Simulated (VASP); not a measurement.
Input of a VASP 6.6.1 run:

Contents of POSCAR:

```
BN
1.0
    2.5412056186      0.0000000000      0.0000000000
   -1.2706028093      2.2007486219      0.0000000000
    0.0000000000      0.0000000000      4.2038595077
B N
2 2
Direct
    0.3333333333      0.6666666667      0.0012243168
    0.6666666667      0.3333333333      0.5012243168
    0.3333333333      0.6666666667      0.3757756832
    0.6666666667      0.3333333333      0.8757756832
```

Contents of INCAR.step1:

```
SYSTEM = BN
ALGO = Normal
EDIFF = 1E-5
ENCUT = 660
GGA = PE
GGA_COMPAT = .FALSE.
ISMEAR = 0
LASPH = .TRUE.
LCHARG = .FALSE.
LREAL = .FALSE.
LWAVE = .TRUE.
NBANDS = 16
NELM = 120
PREC = Accurate
SIGMA = 0.02
```

File INCAR.step2:

```
SYSTEM = BN
ALGO = Normal
BPARAM = 11.95
CPARAM = 0.0093
EDIFF = 1E-6
ENCUT = 660
GGA_COMPAT = .FALSE.
ISIF = 2
ISMEAR = 0
ISTART = 1
IVDW_NL = 2
LASPH = .TRUE.
LCHARG = .FALSE.
LMIXTAU = .TRUE.
LREAL = .FALSE.
LUSE_VDW = .TRUE.
LWAVE = .FALSE.
METAGGA = R2SCAN
NBANDS = 16
NELM = 120
PREC = Accurate
SIGMA = 0.02
```

KPOINTS

```
k-points
0
G
  12 12 6
  0 0 0
```

Potentials or basis: VASP PAW PBE potentials, release 64 (B, N).

The run is started by

```console
$ cat potpaw_PBE.64/B/POTCAR potpaw_PBE.64/N/POTCAR > POTCAR
$ cp INCAR.step1 INCAR
$ mpirun -np 1 vasp_std > vasp.out
$ cp INCAR.step2 INCAR
$ mpirun -np 1 vasp_std > vasp.out
```

Task: Estimate the pressure.

Result: 1.5 GPa.

Task: What does it give for the largest force?

Result: 0.005 eV/Å.

Task: What does it give for the band gap on the k mesh?

Result: 5.66 eV (least direct gap 8.98 eV).

Forces in eV/Å, atoms in the order of the input:
```
B    0.000  0.000  0.005
B    0.000  0.000  0.005
N    0.000  0.000 -0.005
N    0.000  0.000 -0.005
```

Caveat: the PAW data sets were made with another functional, which shifts forces and pressure a little. A k mesh can miss the band edges.

The VASP run behind this (4 atoms in its input) took 2.4 min of wall time on one MPI rank of Intel Xeon (Emerald Rapids). The host was shared with other jobs, which can slow a run.
